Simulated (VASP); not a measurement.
# Ni (P2_1/m) in VASP: further runs

Ni is run at these levels: LDA; tasks: single point.

All numbers are computed with VASP 6.6.1; they aren't measurements. Logs are shortened: lines on timing, memory, paths and dates and some standing lists are left out, and cuts for length are marked.

### 1 The cell of the first run

The structure is monoclinic, space group P2_1/m (No. 11). Conventional cell: a = 2.354 Å, b = 3.844 Å, c = 2.354 Å, α = 90.00°, β = 109.47°, γ = 90.00°. Within 3.0 Å of Ni (site symmetry m) lie 14 Ni at 2.23 to 2.81 Å.

### 2 Single point, LDA (atoms displaced along several vibrational modes)

Input file INCAR:

```
SYSTEM = Ni
ALGO     = Fast           ! electronic algorithm
EDIFF    = 1E-6           ! SCF threshold, eV
ENCUT    = 520            ! plane-wave cutoff, eV
GGA      = CA             ! functional
ISIF     = 2              ! what is computed and relaxed
ISMEAR   = 0              ! smearing method
LASPH    = .TRUE.         ! aspherical terms in the spheres
LCHARG   = .FALSE.        ! write CHGCAR
LREAL    = .FALSE.        ! projectors in reciprocal space
LWAVE    = .FALSE.        ! write WAVECAR
NBANDS   = 17             ! bands
NELM     = 60             ! most SCF steps
PREC     = Accurate       ! precision mode
SIGMA    = 0.15           ! smearing width, eV
```

Input file KPOINTS:

```
k-points
0
G
  20 20 12
  0 0 0
```

Input file POSCAR:

```
Ni
1.0
   -1.3590661858      1.3590661858      1.3590661858
    1.3590661858     -1.3590661858      1.3590661858
    2.7181323716      2.7181323716      0.0000000000
Ni
2
Direct
   -0.0256715306     -0.0572530548      0.0000000000
    0.5256715306      0.5572530548      0.5000000000
```

Potentials or basis: VASP PAW LDA potentials, release 64 (Ni).

Launch:

```console
cat potpaw_LDA.64/Ni/POTCAR > POTCAR
mpirun -np 1 vasp_std > vasp.out
```

OUTCAR:

```text
SYSTEM = Ni
   EDIFF = 1E-6
   ENCUT = 520
   GGA = CA
   ISIF = 2
   ISMEAR = 0
   LASPH = .TRUE.
   LREAL = .FALSE.
   NELM = 60
   PREC = Accurate

 ion  position               nearest neighbor table
   1  0.974  0.943  0.000-   2 2.23   2 2.23   2 2.49   2 2.49   2 2.64   2 2.64   2 2.81   2 2.81

   2  0.526  0.557  0.500-   1 2.23   1 2.23   1 2.49   1 2.49   1 2.64   1 2.64   1 2.81   1 2.81

  LATTYP: Found a base centered orthorhombic cell.
 ALAT       =     2.7181323716
 B/A-ratio  =     1.4142135624
 C/A-ratio  =     1.4142135624

  Lattice vectors:

 A1 = (  -1.3590661858,   1.3590661858,   1.3590661858)
 A2 = (   1.3590661858,  -1.3590661858,   1.3590661858)
 A3 = (   2.7181323716,   2.7181323716,   0.0000000000)

Analysis of symmetry for initial positions (statically):
=====================================================================
 Subroutine PRICEL returns:
 Original cell was already a primitive cell.

 Routine SETGRP: Setting up the symmetry group for a
 base centered orthorhombic supercell.

 Subroutine GETGRP returns: Found  4 space group operations
 (whereof  2 operations were pure point group operations)
 out of a pool of  8 trial point group operations.

The static configuration has the point symmetry C_1h.
 The point group associated with its full space group is C_2h.

Analysis of symmetry for dynamics (positions and initial velocities):
=====================================================================
 Subroutine PRICEL returns:
 Original cell was already a primitive cell.

 Routine SETGRP: Setting up the symmetry group for a
 base centered orthorhombic supercell.

 Subroutine GETGRP returns: Found  4 space group operations
 (whereof  2 operations were pure point group operations)
 out of a pool of  8 trial point group operations.

The dynamic configuration has the point symmetry C_1h.
 The point group associated with its full space group is C_2h.

 Subroutine INISYM returns: Found  4 space group operations
 (whereof  2 operations are pure point group operations),
 and found     1 'primitive' translations

----------------------------------------------------------------------------------------

                                     Primitive cell

  volume of cell :      20.0822

  direct lattice vectors                    reciprocal lattice vectors
    -1.359066186  1.359066186  1.359066186    -0.183949835  0.183949835  0.367899669
     1.359066186 -1.359066186  1.359066186     0.183949835 -0.183949835  0.367899669
     2.718132372  2.718132372  0.000000000     0.183949835  0.183949835  0.000000000

  length of vectors
     2.353971685  2.353971685  3.844019664     0.450583233  0.450583233  0.260144351

  position of ions in fractional coordinates (direct lattice)
     0.974328469  0.942746945  0.000000000
     0.525671531  0.557253055  0.500000000

  ion indices of the primitive-cell ions
   primitive index   ion index
                 1           1
                 2           2

----------------------------------------------------------------------------------------

 KPOINTS: k-points

Automatic generation of k-mesh.
 Grid dimensions read from file:
 generate k-points for:   20   20   12

 Generating k-lattice:

  Cartesian coordinates                     Fractional coordinates (reciprocal lattice)
    -0.009197492  0.009197492  0.018394983     0.050000000  0.000000000  0.000000000
     0.009197492 -0.009197492  0.018394983     0.000000000  0.050000000  0.000000000
     0.015329153  0.015329153  0.000000000     0.000000000  0.000000000  0.083333333

  Length of vectors
     0.022529162  0.022529162  0.021678696

  Shift w.r.t. Gamma in fractional coordinates (k-lattice)
     0.000000000  0.000000000  0.000000000

 Subroutine IBZKPT returns following result:
 ===========================================

 Found   1414 irreducible k-points:

 Following reciprocal coordinates:
            Coordinates               Weight
  0.000000  0.000000  0.000000      1.000000
  0.050000  0.000000  0.000000      2.000000
  0.000000  0.050000  0.000000      2.000000
  0.100000  0.000000  0.000000      2.000000
  0.000000  0.100000  0.000000      2.000000
  0.150000  0.000000  0.000000      2.000000
[... 16 lines left out ...]
  0.100000  0.050000  0.000000      2.000000
  0.050000  0.100000  0.000000      2.000000
 [... further k-points ...]
   k-points           NKPTS =   1414   k-points in BZ     NKDIM =   1414   number of bands    NBANDS=     17
   number of dos      NEDOS =    301   number of ions     NIONS =      2
   total plane-waves  NPLWV =   9720
   dimension x,y,z NGX =    18 NGY =   18 NGZ =   30
   dimension x,y,z NGXF=    36 NGYF=   36 NGZF=   60
   ions per type =               2
   NGX,Y,Z   is equivalent  to a cutoff of  12.71, 12.71, 12.97 a.u.
   NGXF,Y,Z  is equivalent  to a cutoff of  25.42, 25.42, 25.95 a.u.
 SYSTEM =  Ni
   PREC   = accura    normal or accurate (medium, high low for compatibility)
   ISTART =      0    job   : 0-new  1-cont  2-samecut
   ICHARG =      2    charge: 1-file 2-atom 10-const
   ISPIN  =      1    spin polarized calculation?
   LNONCOLLINEAR =      F non collinear calculations
   LSORBIT =      F    spin-orbit coupling
   LASPH  =      T    aspherical Exc in radial PAW
   ENCUT  =  520.0 eV  38.22 Ry    6.18 a.u.   4.38  4.38  7.15*2*pi/ulx,y,z
   NELM   =     60;   NELMIN=  2; NELMDL= -5     # of ELM steps
   EDIFF  = 0.1E-05   stopping-criterion for ELM
   LREAL  =      F    real-space projection
   EDIFFG = 0.1E-04   stopping-criterion for IOM
   NSW    =      0    number of steps for IOM
   IBRION =     -1    ionic relax: 0-MD 1-quasi-New 2-CG
   NFREE  =      0    steps in history (QN), initial steepest desc. (CG)
   ISIF   =      2    stress and relaxation
   ISYM   =      2    0-nonsym 1-usesym 2-fastsym
   POTIM  = 0.5000    time-step for ionic-motion
   TEBEG  =    0.0;   TEEND  =   0.0 temperature during run
   PSTRESS=    0.0 pullay stress
   NELECT =      20.0000    total number of electrons
   NUPDOWN=      -1.0000    fix difference up-down
   EMIN   =  10.00;   EMAX   =-10.00  energy-range for DOS
   EFERMI =   0.00;   METHOD = LEGACY
   ISMEAR =     0;   SIGMA  =   0.15  broadening in eV -4-tet -1-fermi 0-gaus
   EFERMI_NEDOS =   21; number of points for ismear=-14 and -15
   IALGO  =     68    algorithm
   IMIX   =      4    mixing-type and parameters
     AMIX     =   0.40;   BMIX     =  1.00
     AMIX_MAG =   1.60;   BMIX_MAG =  1.00
  volume/ion in A,a.u.               =      10.04        67.76
  Fermi-wavevector in a.u.,A,eV,Ry     =   1.634861  3.089440 36.365260  2.672771
  Thomas-Fermi vector in A             =   2.726430
   LORBIT       =      0    0 simple, 1 ext, 2 COOP (PROOUT), +10 PAW based schemes
   GGA     = CA    functional components
   LHFCALC =     F    Hartree Fock is set to
   AEXX    =    0.0000 exact exchange contribution
   IVDW    =     0    specifies the selected vdW correction
   LEPSILON=     F    determine dielectric tensor
   LRPA    =     F    only Hartree local field effects (RPA)
 non-spin polarized calculation
 RMM-DIIS sequential band-by-band and
 Gauss-broadening in eV      SIGMA  =   0.15
  energy-cutoff  :      520.00
  volume of cell :       20.08
 maximum number of plane-waves:       554
 NGX is ok and might be reduce to    18
   NGX =  9   NGY =  9   NGZ = 15

 number of electron      20.0000003 magnetization

 Free energy of the ion-electron system (eV)
  ---------------------------------------------------
  ext. energy  EPLUGINS =         0.00000000
  ---------------------------------------------------
  free energy    TOTEN  =       -12.85739528 eV

  energy without entropy =      -12.81242806  energy(sigma->0) =      -12.83491167

 E-fermi :  10.0715     XC(G=0): -14.0841

 val. band max:       10.0711478969   @ k =  -0.4000   0.0500   0.4167
 cond. band min:      10.0716539988   @ k =   0.4000   0.1000   0.2500
 fundamental gap:      0.0005061019
 Fermi energy:        10.0715444464

 k-point     1 :       0.0000    0.0000    0.0000
  band No.  band energies     occupation
      1       0.7055      2.00000
      2       5.2707      2.00000
      3       6.9158      2.00000
      4       7.7407      2.00000
      5       7.8875      2.00000
      6       8.0179      2.00000
[... 9 lines left out ...]
     16      34.5333      0.00000
     17      37.6907      0.00000

 k-point     2 :       0.0500    0.0000    0.0000
  band No.  band energies     occupation
      1       0.7882      2.00000
      2       5.3241      2.00000
      3       6.9216      2.00000
      4       7.7293      2.00000
      5       7.9293      2.00000
      6       8.0051      2.00000
[... 9 lines left out ...]
     16      34.9877      0.00000
     17      37.2699      0.00000

 k-point     3 :       0.0000    0.0500    0.0000
  band No.  band energies     occupation
      1       0.7880      2.00000
      2       5.3222      2.00000
      3       6.9238      2.00000
      4       7.7843      2.00000
      5       7.8730      2.00000
      6       8.0121      2.00000
[... 9 lines left out ...]
     16      35.2727      0.00000
     17      37.3703      0.00000

 k-point     4 :       0.1000    0.0000    0.0000
  band No.  band energies     occupation
      1       1.0341      2.00000
      2       5.4787      2.00000
      3       6.9343      2.00000
      4       7.6954      2.00000
      5       7.9651      2.00000
      6       8.0538      2.00000
[... 9 lines left out ...]
     16      35.4977      0.00000
     17      35.5922      0.00000

 k-point     5 :       0.0000    0.1000    0.0000
  band No.  band energies     occupation
      1       1.0332      2.00000
      2       5.4707      2.00000
      3       6.9440      2.00000
      4       7.8270      2.00000
      5       7.9165      2.00000
      6       7.9905      2.00000
[... 9 lines left out ...]
     16      35.6714      0.00000
     17      35.8006      0.00000

 k-point     6 :       0.1500    0.0000    0.0000
  band No.  band energies     occupation
      1       1.4359      2.00000
      2       5.7168      2.00000
      3       6.9426      2.00000
      4       7.6419      2.00000
      5       7.8936      2.00000
      6       8.2584      2.00000
[... 9 lines left out ...]
     16      33.7066      0.00000
     17      34.8425      0.00000

 k-point     7 :       0.0000    0.1500    0.0000
  band No.  band energies     occupation
      1       1.4337      2.00000
      2       5.6982      2.00000
      3       6.9674      2.00000
      4       7.7549      2.00000
      5       7.9241      2.00000
      6       8.1307      2.00000
[... 9 lines left out ...]
     16      33.8203      0.00000
     17      34.7751      0.00000

 k-point     8 :       0.2000    0.0000    0.0000
  band No.  band energies     occupation
      1       1.9805      2.00000
      2       6.0059      2.00000
      3       6.9374      2.00000
      4       7.5748      2.00000
      5       7.7826      2.00000
      6       7.8442      2.00000
[... 9 lines left out ...]
     16      31.8317      0.00000
     17      33.0968      0.00000
[... 203 lines left out ...]
      1       5.4411      2.00000
      2       6.2966      2.00000
      3       6.4634      2.00000
      4       7.3620      2.00000
      5       7.4518      2.00000
      6       7.5175      2.00000
[... 9 lines left out ...]
     16      24.4444      0.00000
     17      30.5562      0.00000

 k-point    20 :       0.5000    0.0000    0.0000
  band No.  band energies     occupation
      1       5.8082      2.00000
      2       6.1605      2.00000
      3       6.7539      2.00000
      4       7.0189      2.00000
      5       7.0793      2.00000
      6       7.6858      2.00000
[... 9 lines left out ...]
     16      23.0747      0.00000
     17      29.3880      0.00000

 k-point    21 :       0.0000    0.5000    0.0000
  band No.  band energies     occupation
      1       5.6809      2.00000
      2       6.2154      2.00000
      3       6.4310      2.00000
      4       7.4171      2.00000
      5       7.4405      2.00000
      6       7.4939      2.00000
[... 9 lines left out ...]
     16      23.8074      0.00000
     17      30.9768      0.00000

 k-point    22 :       0.0500    0.0500    0.0000
  band No.  band energies     occupation
      1       0.9249      2.00000
      2       5.4088      2.00000
      3       6.8854      2.00000
      4       7.7743      2.00000
      5       7.9151      2.00000
      6       8.0093      2.00000
[... 9 lines left out ...]
     16      35.9394      0.00000
     17      36.2328      0.00000

 k-point    23 :       0.1000    0.0500    0.0000
  band No.  band energies     occupation
      1       1.2228      2.00000
      2       5.5907      2.00000
      3       6.8597      2.00000
      4       7.7412      2.00000
      5       7.9815      2.00000
      6       8.0426      2.00000
[... 9 lines left out ...]
     16      34.7910      0.00000
     17      36.0268      0.00000

 k-point    24 :       0.0500    0.1000    0.0000
  band No.  band energies     occupation
      1       1.2220      2.00000
      2       5.5838      2.00000
      3       6.8689      2.00000
      4       7.8426      2.00000
      5       7.9368      2.00000
      6       8.0019      2.00000
[... 9 lines left out ...]
     16      34.8863      0.00000
     17      35.9896      0.00000

 [... further k-points ...]

------------------------ aborting loop because EDIFF is reached ----------------------------------------

  FORCE on cell =-STRESS in cart. coord.  units (eV):
  Direction    XX          YY          ZZ          XY          YZ          ZX
  --------------------------------------------------------------------------------------
  -------------------------------------------------------------------------------------
  Total        0.6453612      0.6453612     -0.0195726      0.4076883      0.1174048     -0.1174047
  in kB       51.4874826     51.4874826     -1.5615165     32.5257265      9.3666549     -9.3666488
  external PRESSURE =      33.8044829 kB  Pullay stress =       0.0000000 kB

 VOLUME and BASIS-vectors are now :
 -----------------------------------------------------------------------------
  energy-cutoff  :      520.00
  volume of cell :       20.08
      direct lattice vectors                 reciprocal lattice vectors
    -1.359066186  1.359066186  1.359066186    -0.183949835  0.183949835  0.367899669
     1.359066186 -1.359066186  1.359066186     0.183949835 -0.183949835  0.367899669
     2.718132372  2.718132372  0.000000000     0.183949835  0.183949835  0.000000000

 POSITION                                       TOTAL-FORCE (eV/Angst)
 -----------------------------------------------------------------------------------
     -0.04292      0.04292      2.60543        -0.038727      0.038727      1.082694
      1.40199      1.31614      1.47177         0.038727     -0.038727     -1.082694
 -----------------------------------------------------------------------------------
    total drift:                                0.000000      0.000000      0.000000

  FREE ENERGIE OF THE ION-ELECTRON SYSTEM (eV)
  ---------------------------------------------------
  free  energy   TOTEN  =       -12.8573952806 eV

  energy  without entropy=      -12.8124280556  energy(sigma->0) =      -12.83491167
```

Wall time 11 min (1 thread of Intel Xeon 8259CL, shared host); peak memory 0.47 GiB.

What came out:

```yaml
Free_energy: -12.8574 eV
Pressure: 3.4 GPa
Largest_force: 1.084 eV/Å
Band_gap_on_the_k_mesh: zero (bands 10 and 11 overlap by 0.94 eV)
```

Forces in eV/Å, atoms in the order of the input:
```
Ni  -0.039  0.039  1.083
Ni   0.039 -0.039 -1.083
```

Stress tensor (GPa, compression positive):
```
 5.15  3.25 -0.94
 3.25  5.15  0.94
-0.94  0.94 -0.16
```

Caveat: the cell differs from its parent crystal (atoms displaced along several vibrational modes); the stress differs along the axes, from -0 to 5 GPa; the run has no spin polarisation; forces of over 1 eV/Å act on the atoms, so gaps and moduli don't describe the material at rest. Spin polarisation is off, so any magnetic state and its effect on volume and gap are missing.

### 3 Single point, LDA (atoms displaced along several vibrational modes)

Input file INCAR:

```
SYSTEM = Ni
  ALGO = Fast
  EDIFF = 1E-6
  ENCUT = 520
  GGA = CA
  ISIF = 2
  ISMEAR = 0
  LASPH = .True.
  LCHARG = .False.
  LREAL = .False.
  LWAVE = .False.
  NBANDS = 17
  NELM = 100
  PREC = Accurate
  SIGMA = 0.15
```

Input file KPOINTS:

```
k-points
0
Gamma
  20 20 12
  0 0 0
```

Input file POSCAR:

```
Ni
1.0
   -1.3590661858      1.3590661858      1.3590661858
    1.3590661858     -1.3590661858      1.3590661858
    2.7181323716      2.7181323716      0.0000000000
Ni
2
Direct
    0.0108427584     -0.0522682611      0.0000000000
    0.4891572416      0.5522682611      0.5000000000
```

Potentials or basis: VASP PAW LDA potentials, release 64 (Ni).

Launch:

```console
cat potpaw_LDA.64/Ni/POTCAR > POTCAR
mpirun -np 1 vasp_std > vasp.out
```

It took 10 min on 1 thread of Intel Xeon 8259CL, shared host; peak memory 0.47 GiB.

It converged, with:

```
Free energy            : -12.9537 eV
Pressure               : 1.1 GPa
Largest force          : 0.537 eV/Å
Band gap on the k mesh : zero (bands 10 and 11 overlap by 0.77 eV)
```

Forces in eV/Å, atoms in the order of the input:
```
Ni  -0.001  0.001  0.537
Ni   0.001 -0.001 -0.537
```

Stress tensor (GPa, compression positive):
```
 2.35 -0.56 -0.94
-0.56  2.35  0.94
-0.94  0.94 -1.27
```

Levels at points of the mesh, in eV from the Fermi level:
```tsv
k point	band 8	band 9	band 10	band 11	band 12	band 13
(0.00, 0.00, 0.00)	-0.75	-0.68	-0.39	0.25	0.31	7.34
(0.50, 0.00, 0.00)	-0.46	-0.22	-0.21	2.20	2.34	11.28
(0.00, 0.50, 0.00)	-0.37	-0.34	-0.32	1.75	2.82	10.37
(0.50, 0.50, 0.00)	0.09	0.22	0.39	1.10	6.86	10.42
(0.00, 0.00, 0.50)	-1.08	-0.85	-0.85	-0.34	-0.34	16.70
(0.50, 0.00, 0.50)	-0.45	0.20	0.20	0.45	0.45	7.34
(0.00, 0.50, 0.50)	-0.58	0.01	0.01	0.93	0.93	7.15
(0.50, 0.50, 0.50)	-0.91	0.30	0.30	4.75	4.75	8.45
```

Caveat: the cell differs from its parent crystal (atoms displaced along several vibrational modes); the run has no spin polarisation.
